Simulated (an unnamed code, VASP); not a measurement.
# SiC: VASP beside the unnamed code

```
Si C
1.0
     2.97880    0.00000    0.00000
    -1.48940    2.57971    0.00000
     0.00000    0.00000    5.28021
Si C
2 2
Direct
  0.33333 0.66667 0.00460
  0.66667 0.33333 0.50460
  0.33333 0.66667 0.33554
  0.66667 0.33333 0.83554
```

Alike in both runs: task single point; functional LDA; k mesh 12 × 12 × 6; occupations gaussian, width 0.05 eV; no spin polarisation.

```csv
,VASP,unnamed code
version,VASP 6.6.1,unnamed code
potentials or method,"VASP PAW LDA potentials, release 64 (Si, C), cutoff 520 eV","scalar-relativistic, plane waves, PAW"
valence electrons in the cell,16,16
```

VASP gave:

- gap on the k mesh at the Fermi level (eV): none
- pressure (GPa): 1.2
- traceless stress, the component that is largest in VASP (GPa): -12.01
- rms of the force components (eV/Å): 2.676

**Question.** What did the unnamed code give for the same quantities?

**Answer.** gap on the k mesh at the Fermi level (eV): none; pressure (GPa): 0.8; traceless stress, the component that is largest in VASP (GPa): -11.99; rms of the force components (eV/Å): 2.681.

LDA's correlation is that of Perdew and Zunger in VASP and of Perdew and Wang (1992) in the unnamed code. Atom by atom the forces differ by 0.006 eV/Å (rms over components). A gap of «none» marks a metal or a gap that the smearing closes.

Run times:

|  | VASP | unnamed code |
| --- | --- | --- |
| wall time | not given | 9 s |
| run on | 1 core | 1 thread |
| processor | Intel Xeon 8259CL | Arm Neoverse N1 |
| launch command | `mpirun -np 1 vasp_std > vasp.out` | `dft run input.yaml --threads 1 --pin off --max-ram 2048MiB --backend cpu --events-out ev --progress --plain --runs-dir out` |

Each time is that of a single run on a host shared with other jobs, which can slow it. A time includes anything else that the run computed. The unnamed code was a development build.
